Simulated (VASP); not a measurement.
# InO in VASP: notebook

Runs on InO. Level: LDA. Tasks: single point.

All numbers are computed with VASP 6.6.1; they aren't measurements. Logs are shortened: lines on timing, memory, paths and dates and some standing lists are left out, and cuts for length are marked.

## 1. The cell of the first run

The cell holds a slab with vacuum, 4 atoms: a = 3.454 Å, b = 3.454 Å, c = 16.274 Å, α = 90.00°, β = 90.00°, γ = 120.00°.

## 2. Single point, LDA (strain +0.000 along x and y, +0.025 along z)

Contents of INCAR:

```
PREC = Accurate ; ENCUT = 520
EDIFF = 1E-6 ; ISMEAR = 0
SIGMA = 0.03 ; LREAL = F
LASPH = T ; NELM = 100
ALGO = Normal ; ISIF = 2
LWAVE = F ; LCHARG = F
GGA = CA ; NBANDS = 27
```

Contents of KPOINTS:

```
Automatic mesh
0
Gamma
  12 12 2
```

Contents of POSCAR:

```
InO
1.0
    3.4536138013      0.0000000000      0.0000000000
   -1.7268069007      2.9909172868      0.0000000000
    0.0000000000      0.0000000000     16.2740275000
In O
2 2
Direct
    0.6666666667      0.3333333333      0.5900210000
    0.6666666667      0.3333333333      0.4099790000
    0.0000000000      0.0000000000      0.6398670000
    0.0000000000      0.0000000000      0.3601330000
```

Potentials or basis: VASP PAW LDA potentials, release 64 (In_d, O).

Started as:

```
$ cat potpaw_LDA.64/In_d/POTCAR potpaw_LDA.64/O/POTCAR > POTCAR
$ mpirun -np 1 vasp_std > vasp.out
```

OUTCAR:

```text
PREC = Accurate
   ENCUT = 520
   EDIFF = 1E-6
   ISMEAR = 0
   LREAL = F
   LASPH = T
   NELM = 100
   ISIF = 2
   GGA = CA

 ion  position               nearest neighbor table
   1  0.667  0.333  0.590-   3 2.15   3 2.15   3 2.15   2 2.93
   2  0.667  0.333  0.410-   4 2.15   4 2.15   4 2.15   1 2.93
   3  0.000  0.000  0.640-   1 2.15   1 2.15   1 2.15
   4  0.000  0.000  0.360-   2 2.15   2 2.15   2 2.15

  LATTYP: Found a hexagonal cell.
 ALAT       =     3.4536138013
 C/A-ratio  =     4.7121735192

  Lattice vectors:

 A1 = (   3.4536138013,   0.0000000000,   0.0000000000)
 A2 = (  -1.7268069007,   2.9909172868,   0.0000000000)
 A3 = (   0.0000000000,   0.0000000000,  16.2740275000)

Analysis of symmetry for initial positions (statically):
=====================================================================
 Subroutine PRICEL returns:
 Original cell was already a primitive cell.

 Routine SETGRP: Setting up the symmetry group for a
 hexagonal supercell.

 Subroutine GETGRP returns: Found 12 space group operations
 (whereof 12 operations were pure point group operations)
 out of a pool of 24 trial point group operations.

The static configuration has the point symmetry D_3h.

Analysis of symmetry for dynamics (positions and initial velocities):
=====================================================================
 Subroutine PRICEL returns:
 Original cell was already a primitive cell.

 Routine SETGRP: Setting up the symmetry group for a
 hexagonal supercell.

 Subroutine GETGRP returns: Found 12 space group operations
 (whereof 12 operations were pure point group operations)
 out of a pool of 24 trial point group operations.

The dynamic configuration has the point symmetry D_3h.

 Subroutine INISYM returns: Found 12 space group operations
 (whereof 12 operations are pure point group operations),
 and found     1 'primitive' translations

----------------------------------------------------------------------------------------

                                     Primitive cell

  volume of cell :     168.1021

  direct lattice vectors                    reciprocal lattice vectors
     3.453613801  0.000000000  0.000000000     0.289551773  0.167172794  0.000000000
    -1.726806901  2.990917287  0.000000000     0.000000000  0.334345588  0.000000000
     0.000000000  0.000000000 16.274027500     0.000000000  0.000000000  0.061447604

  length of vectors
     3.453613801  3.453613801 16.274027500     0.334345588  0.334345588  0.061447604

  position of ions in fractional coordinates (direct lattice)
     0.666666667  0.333333333  0.590021000
     0.666666667  0.333333333  0.409979000
     0.000000000  0.000000000  0.639867000
     0.000000000  0.000000000  0.360133000

  ion indices of the primitive-cell ions
   primitive index   ion index
                 1           1
                 2           2
                 3           3
                 4           4

----------------------------------------------------------------------------------------

 KPOINTS: Automatic mesh

Automatic generation of k-mesh.
 Grid dimensions read from file:
 generate k-points for:   12   12    2

 Generating k-lattice:

  Cartesian coordinates                     Fractional coordinates (reciprocal lattice)
     0.024129314  0.013931066  0.000000000     0.083333333  0.000000000  0.000000000
     0.000000000  0.027862132  0.000000000     0.000000000  0.083333333  0.000000000
     0.000000000  0.000000000  0.030723802     0.000000000  0.000000000  0.500000000

  Length of vectors
     0.027862132  0.027862132  0.030723802

  Shift w.r.t. Gamma in fractional coordinates (k-lattice)
     0.000000000  0.000000000  0.000000000

 Subroutine IBZKPT returns following result:
 ===========================================

 Found     38 irreducible k-points:

 Following reciprocal coordinates:
            Coordinates               Weight
  0.000000  0.000000  0.000000      1.000000
  0.083333 -0.000000  0.000000      6.000000
  0.166667 -0.000000  0.000000      6.000000
  0.250000 -0.000000  0.000000      6.000000
  0.333333  0.000000  0.000000      6.000000
  0.416667 -0.000000  0.000000      6.000000
[... 16 lines left out ...]
  0.250000 -0.000000  0.500000      6.000000
  0.333333  0.000000  0.500000      6.000000
 [... further k-points ...]
   k-points           NKPTS =     38   k-points in BZ     NKDIM =     38   number of bands    NBANDS=     27
   number of dos      NEDOS =    301   number of ions     NIONS =      4
   total plane-waves  NPLWV =  98784
   dimension x,y,z NGX =    28 NGY =   28 NGZ =  126
   dimension x,y,z NGXF=    56 NGYF=   56 NGZF=  252
   ions per type =               2   2
   NGX,Y,Z   is equivalent  to a cutoff of  13.48, 13.48, 12.87 a.u.
   NGXF,Y,Z  is equivalent  to a cutoff of  26.96, 26.96, 25.74 a.u.
 SYSTEM =  unknown system
   PREC   = accura    normal or accurate (medium, high low for compatibility)
   ISTART =      0    job   : 0-new  1-cont  2-samecut
   ICHARG =      2    charge: 1-file 2-atom 10-const
   ISPIN  =      1    spin polarized calculation?
   LNONCOLLINEAR =      F non collinear calculations
   LSORBIT =      F    spin-orbit coupling
   LASPH  =      T    aspherical Exc in radial PAW
   ENCUT  =  520.0 eV  38.22 Ry    6.18 a.u.   6.42  6.42 30.26*2*pi/ulx,y,z
   NELM   =    100;   NELMIN=  2; NELMDL= -5     # of ELM steps
   EDIFF  = 0.1E-05   stopping-criterion for ELM
   LREAL  =      F    real-space projection
   EDIFFG = 0.1E-04   stopping-criterion for IOM
   NSW    =      0    number of steps for IOM
   IBRION =     -1    ionic relax: 0-MD 1-quasi-New 2-CG
   NFREE  =      0    steps in history (QN), initial steepest desc. (CG)
   ISIF   =      2    stress and relaxation
   ISYM   =      2    0-nonsym 1-usesym 2-fastsym
   POTIM  = 0.5000    time-step for ionic-motion
   TEBEG  =    0.0;   TEEND  =   0.0 temperature during run
   PSTRESS=    0.0 pullay stress
   NELECT =      38.0000    total number of electrons
   NUPDOWN=      -1.0000    fix difference up-down
   EMIN   =  10.00;   EMAX   =-10.00  energy-range for DOS
   EFERMI =   0.00;   METHOD = LEGACY
   ISMEAR =     0;   SIGMA  =   0.03  broadening in eV -4-tet -1-fermi 0-gaus
   EFERMI_NEDOS =   21; number of points for ismear=-14 and -15
   IALGO  =     38    algorithm
   IMIX   =      4    mixing-type and parameters
     AMIX     =   0.40;   BMIX     =  1.00
     AMIX_MAG =   1.60;   BMIX_MAG =  1.00
  volume/ion in A,a.u.               =      42.03       283.60
  Fermi-wavevector in a.u.,A,eV,Ry     =   0.997267  1.884562 13.531569  0.994542
  Thomas-Fermi vector in A             =   2.129412
   LORBIT       =      0    0 simple, 1 ext, 2 COOP (PROOUT), +10 PAW based schemes
   GGA     = CA    functional components
   LHFCALC =     F    Hartree Fock is set to
   AEXX    =    0.0000 exact exchange contribution
   IVDW    =     0    specifies the selected vdW correction
   LEPSILON=     F    determine dielectric tensor
   LRPA    =     F    only Hartree local field effects (RPA)
 non-spin polarized calculation
 Gauss-broadening in eV      SIGMA  =   0.03
  energy-cutoff  :      520.00
  volume of cell :      168.10
 maximum number of plane-waves:      4576
 NGX is ok and might be reduce to    28

 number of electron      37.9999999 magnetization

 Free energy of the ion-electron system (eV)
  ---------------------------------------------------
  ext. energy  EPLUGINS =         0.00000000
  ---------------------------------------------------
  free energy    TOTEN  =       -22.03316451 eV

  energy without entropy =      -22.03316451  energy(sigma->0) =      -22.03316451

 E-fermi :  -1.9968     XC(G=0):  -4.9726

 val. band max:       -2.0977336457   @ k =   0.3333   0.3333   0.5000
 cond. band min:      -1.8989099075   @ k =   0.0000   0.0000   0.5000
 fundamental gap:      0.1988237382
 Fermi energy:        -1.9968187356

 k-point     1 :       0.0000    0.0000    0.0000
  band No.  band energies     occupation
      1     -19.4786      2.00000
      2     -19.4611      2.00000
      3     -15.5872      2.00000
      4     -15.5872      2.00000
      5     -15.5519      2.00000
      6     -15.5519      2.00000
[... 19 lines left out ...]
     26       7.1694      0.00000
     27       7.1694      0.00000

 k-point     2 :       0.0833   -0.0000    0.0000
  band No.  band energies     occupation
      1     -19.4682      2.00000
      2     -19.4518      2.00000
      3     -15.5998      2.00000
      4     -15.5697      2.00000
      5     -15.5332      2.00000
      6     -15.5324      2.00000
[... 19 lines left out ...]
     26       6.3981      0.00000
     27       7.0553      0.00000

 k-point     3 :       0.1667   -0.0000    0.0000
  band No.  band energies     occupation
      1     -19.4423      2.00000
      2     -19.4284      2.00000
      3     -15.6015      2.00000
      4     -15.5251      2.00000
      5     -15.4826      2.00000
      6     -15.4748      2.00000
[... 19 lines left out ...]
     26       6.6724      0.00000
     27       6.7898      0.00000

 k-point     4 :       0.2500   -0.0000    0.0000
  band No.  band energies     occupation
      1     -19.4122      2.00000
      2     -19.4012      2.00000
      3     -15.5824      2.00000
      4     -15.4771      2.00000
      5     -15.4163      2.00000
      6     -15.4023      2.00000
[... 19 lines left out ...]
     26       6.4998      0.00000
     27       6.9553      0.00000

 k-point     5 :       0.3333    0.0000    0.0000
  band No.  band energies     occupation
      1     -19.3884      2.00000
      2     -19.3793      2.00000
      3     -15.5634      2.00000
      4     -15.4512      2.00000
      5     -15.4146      2.00000
      6     -15.3741      2.00000
[... 19 lines left out ...]
     26       6.2639      0.00000
     27       7.3750      0.00000

 k-point     6 :       0.4167   -0.0000    0.0000
  band No.  band energies     occupation
      1     -19.3750      2.00000
      2     -19.3667      2.00000
      3     -15.5592      2.00000
      4     -15.4447      2.00000
      5     -15.4147      2.00000
      6     -15.3788      2.00000
[... 444 lines left out ...]
      1     -19.4683      2.00000
      2     -19.4518      2.00000
      3     -15.5998      2.00000
      4     -15.5697      2.00000
      5     -15.5332      2.00000
      6     -15.5324      2.00000
[... 19 lines left out ...]
     26       7.0088      0.00000
     27       7.0554      0.00000

 k-point    22 :       0.1667   -0.0000    0.5000
  band No.  band energies     occupation
      1     -19.4423      2.00000
      2     -19.4285      2.00000
      3     -15.6015      2.00000
      4     -15.5251      2.00000
      5     -15.4826      2.00000
      6     -15.4748      2.00000
[... 19 lines left out ...]
     26       6.7897      0.00000
     27       6.8627      0.00000

 k-point    23 :       0.2500   -0.0000    0.5000
  band No.  band energies     occupation
      1     -19.4122      2.00000
      2     -19.4012      2.00000
      3     -15.5824      2.00000
      4     -15.4771      2.00000
      5     -15.4163      2.00000
      6     -15.4023      2.00000
[... 19 lines left out ...]
     26       6.2927      0.00000
     27       6.4998      0.00000

 k-point    24 :       0.3333    0.0000    0.5000
  band No.  band energies     occupation
      1     -19.3884      2.00000
      2     -19.3793      2.00000
      3     -15.5634      2.00000
      4     -15.4512      2.00000
      5     -15.4146      2.00000
      6     -15.3741      2.00000
[... 19 lines left out ...]
     26       6.4716      0.00000
     27       6.9089      0.00000

 [... further k-points ...]

------------------------ aborting loop because EDIFF is reached ----------------------------------------

  FORCE on cell =-STRESS in cart. coord.  units (eV):
  Direction    XX          YY          ZZ          XY          YZ          ZX
  --------------------------------------------------------------------------------------
  -------------------------------------------------------------------------------------
  Total       -3.8224840     -3.8224840     -3.0308174      0.0000000      0.0000000      0.0000000
  in kB      -36.4320023    -36.4320023    -28.8866468      0.0000000      0.0000000      0.0000000
  external PRESSURE =     -33.9168838 kB  Pullay stress =       0.0000000 kB

 VOLUME and BASIS-vectors are now :
 -----------------------------------------------------------------------------
  energy-cutoff  :      520.00
  volume of cell :      168.10
      direct lattice vectors                 reciprocal lattice vectors
     3.453613801  0.000000000  0.000000000     0.289551773  0.167172794  0.000000000
    -1.726806901  2.990917287  0.000000000     0.000000000  0.334345588  0.000000000
     0.000000000  0.000000000 16.274027500     0.000000000  0.000000000  0.061447604

 POSITION                                       TOTAL-FORCE (eV/Angst)
 -----------------------------------------------------------------------------------
      1.72681      0.99697      9.60202        -0.000000     -0.000000      0.072782
      1.72681      0.99697      6.67201         0.000000     -0.000000     -0.072782
      0.00000      0.00000     10.41321        -0.000000      0.000000     -0.699994
      0.00000      0.00000      5.86081        -0.000000      0.000000      0.699994
 -----------------------------------------------------------------------------------
    total drift:                               -0.000000      0.000000      0.000000

  FREE ENERGIE OF THE ION-ELECTRON SYSTEM (eV)
  ---------------------------------------------------
  free  energy   TOTEN  =       -22.0331645113 eV

  energy  without entropy=      -22.0331645057  energy(sigma->0) =      -22.03316451
```

Run time: 1.8 min. Hardware: 1 thread of Intel Xeon 6975P-C (Granite Rapids), shared host; peak memory 0.33 GiB.

What came out:

```yaml
Free_energy: -22.0332 eV
Largest_force: 0.700 eV/Å
Band_gap_on_the_k_mesh: 0.20 eV (least direct gap 0.97 eV)
```

Forces in eV/Å, atoms in the order of the input:
```
In   0.000  0.000  0.073
In   0.000  0.000 -0.073
O    0.000  0.000 -0.700
O    0.000  0.000  0.700
```

Caveat: the cell differs from its parent crystal (strain +0.000 along x and y, +0.025 along z); there is no dipole correction, which matters where the two faces differ; spin-orbit coupling is left out, which moves the levels of the heavy elements.

## 3. Single point, LDA (strain +0.025 along x and y, -0.025 along z)

Contents of INCAR:

```
SYSTEM = InO
PREC = Accurate
ENCUT = 520
EDIFF = 1E-7
ISMEAR = 0
SIGMA = 0.03
LREAL = .False.
LASPH = .True.
NELM = 60
ALGO = Normal
ISIF = 2
LWAVE = .False.
LCHARG = .False.
NBANDS = 27
```

Contents of KPOINTS:

```
regular mesh
0
Gamma
  12 12 2
  0 0 0
```

Contents of POSCAR:

```
InO
1.0
    3.5399541463      0.0000000000      0.0000000000
   -1.7699770732      3.0656902189      0.0000000000
    0.0000000000      0.0000000000     15.4801725000
In O
2 2
Direct
    0.6666666667      0.3333333333      0.5900210000
    0.6666666667      0.3333333333      0.4099790000
    0.0000000000      0.0000000000      0.6398670000
    0.0000000000      0.0000000000      0.3601330000
```

Potentials or basis: VASP PAW LDA potentials, release 64 (In_d, O).

Started as:

```
$ cat potpaw_LDA.64/In_d/POTCAR potpaw_LDA.64/O/POTCAR > POTCAR
$ mpirun -np 1 vasp_std > vasp.out
```

Run time: 1.8 min. Hardware: 1 thread of Intel Xeon 6975P-C (Granite Rapids), shared host; peak memory 0.32 GiB.

The run converged. Its results:

* Free energy: -21.8983 eV
* Largest force: 0.722 eV/Å
* Band gap on the k mesh: 0.33 eV (least direct gap 0.85 eV)

Forces on the atoms (eV/Å):
```
In   0.000  0.000  0.677
In   0.000  0.000 -0.677
O    0.000  0.000 -0.722
O    0.000  0.000  0.722
```

Levels at points of the mesh, in eV from the valence-band top:
| k point | band 17 | band 18 | band 19 | band 20 | band 21 | band 22 |
| --- | --- | --- | --- | --- | --- | --- |
| (0.00, 0.00, 0.00) | -1.51 | -1.51 | -0.52 | 0.33 | 3.26 | 6.58 |
| (0.50, 0.00, 0.00) | -2.28 | -1.59 | -0.14 | 2.40 | 3.93 | 5.54 |
| (0.00, 0.00, 0.50) | -1.51 | -1.51 | -0.52 | 0.33 | 3.26 | 6.36 |
| (0.50, 0.00, 0.50) | -2.28 | -1.59 | -0.14 | 2.40 | 3.93 | 5.54 |

Caveat: the cell differs from its parent crystal (strain +0.025 along x and y, -0.025 along z); there is no dipole correction, which matters where the two faces differ; spin-orbit coupling is left out, which moves the levels of the heavy elements.

## 4. Single point, LDA (strain +0.050 along x and y, -0.050 along z)

Contents of INCAR:

```
PREC = Accurate
ENCUT = 520
EDIFF = 1E-7
ISMEAR = 0
SIGMA = 0.03
LREAL = F
LASPH = T
NELM = 100
ALGO = Normal
ISIF = 2
LWAVE = F
LCHARG = F
NBANDS = 27
```

Contents of KPOINTS:

```
Automatic mesh
0
Gamma
  12 12 2
```

Contents of POSCAR:

```
InO
1.0
    3.6262944914      0.0000000000      0.0000000000
   -1.8131472457      3.1404631511      0.0000000000
    0.0000000000      0.0000000000     15.0832450000
In O
2 2
Direct
    0.6666666667      0.3333333333      0.5900210000
    0.6666666667      0.3333333333      0.4099790000
    0.0000000000      0.0000000000      0.6398670000
    0.0000000000      0.0000000000      0.3601330000
```

Started as:

```
$ cat potpaw_LDA.64/In_d/POTCAR potpaw_LDA.64/O/POTCAR > POTCAR
$ mpirun -np 1 vasp_std > vasp.out
```

It took 1.8 min on 1 thread of Intel Xeon 6975P-C (Granite Rapids), shared host; peak memory 0.31 GiB.

Results (log left out):

| Property | Result |
| --- | --- |
| Free energy | -21.5772 eV |
| Largest force | 1.199 eV/Å |
| Band gap on the k mesh | 0.20 eV (least direct gap 0.71 eV) |

Forces on the atoms (eV/Å):
```
In   0.000  0.000  1.199
In   0.000  0.000 -1.199
O    0.000  0.000 -0.843
O    0.000  0.000  0.843
```

Levels at points of the mesh, in eV from the valence-band top:
```csv
k point,band 17,band 18,band 19,band 20,band 21,band 22
"(0.00, 0.00, 0.00)",-1.48,-1.48,-0.51,0.20,3.18,6.59
"(0.50, 0.00, 0.00)",-2.20,-1.40,-0.20,2.32,3.67,5.62
"(0.00, 0.00, 0.50)",-1.48,-1.48,-0.51,0.20,3.18,6.32
"(0.50, 0.00, 0.50)",-2.20,-1.40,-0.20,2.32,3.67,5.62
```

Caveat: the cell differs from its parent crystal (strain +0.050 along x and y, -0.050 along z); there is no dipole correction, which matters where the two faces differ; spin-orbit coupling is left out, which moves the levels of the heavy elements.

## 5. Summary

| cell | gap on the mesh (eV) | largest force (eV/Å) |
| --- | --- | --- |
| a = 3.454, b = 3.454, c = 16.274 Å, angles 90.0, 90.0, 120.0°, 4 atoms | 0.20 | 0.70 |
| a = 3.540, b = 3.540, c = 15.480 Å, angles 90.0, 90.0, 120.0°, 4 atoms | 0.33 | 0.72 |
| a = 3.626, b = 3.626, c = 15.083 Å, angles 90.0, 90.0, 120.0°, 4 atoms | 0.20 | 1.20 |

Alike in all rows: task single point; level LDA; potentials or basis VASP PAW LDA potentials, release 64 (In_d, O); no spin polarisation; k mesh 12 × 12 × 2; cutoff (eV) 520; smearing gaussian 0.03 eV.

Caveats: there is no dipole correction, which matters where the two faces differ; spin-orbit coupling is left out, which moves the levels of the heavy elements.

Total energies depend on the potentials used, so only differences within one code and one set of settings carry meaning.
